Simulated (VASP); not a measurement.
Write the native input for VASP 6.6.1 that does the following.

* Task: single point
* Functional: PBE
* Potentials or basis: VASP PAW PBE potentials, release 64 (W_sv, F)
* Cutoff: 600 eV
* k mesh: 11 × 11 × 11
* Occupations: fermi-dirac, width 0.05 eV
* Spin: no spin polarisation
* Dipole correction: no
* Further INCAR settings: ALGO = Normal; EDIFF = 1e-06; NBANDS = 18

The structure of WF lies in POSCAR:

```
WF
1.0
    1.3380068700      0.7725016053      4.9661097367
   -1.3380068700      0.7725016053      4.9661097367
    0.0000000000     -1.5449934148      4.9661097367
W F
1 1
Direct
    0.8141200000      0.8141200000      0.8141200000
    0.9371200000      0.9371200000      0.9371200000
```

The input as run:

INCAR

```
SYSTEM = WF
  PREC = Accurate
  ENCUT = 600
  EDIFF = 1E-6
  ISMEAR = -1
  SIGMA = 0.05
  LREAL = .False.
  LASPH = .True.
  NELM = 120
  ALGO = Normal
  ISIF = 2
  LWAVE = .False.
  LCHARG = .False.
  GGA = PE
  NBANDS = 18
  GGA_COMPAT = .False.
```

KPOINTS

```
Automatic mesh
0
Gamma
  11 11 11
  0 0 0
```

Potentials or basis: VASP PAW PBE potentials, release 64 (W_sv, F).

Command:

```bash
$ cat potpaw_PBE.64/W_sv/POTCAR potpaw_PBE.64/F/POTCAR > POTCAR
$ mpirun -np 1 vasp_std > vasp.out
```

Results of the run:

| Quantity | Value |
| --- | --- |
| Pressure | 13.6 GPa |
| Largest force | 1.750 eV/Å |
| Band gap on the k mesh | zero (an odd number of electrons rules out a gap without spin polarisation) |

Caveat: the stress differs along the axes, from 12 to 17 GPa; spin-orbit coupling is left out, which moves the levels of the heavy elements; an odd number of electrons without spin polarisation forces a metal; a magnetic or distorted state may lie lower.

Wall time 11 min on 1 thread of Intel Xeon 8259CL, with other jobs on the host, peak memory 0.29 GiB.
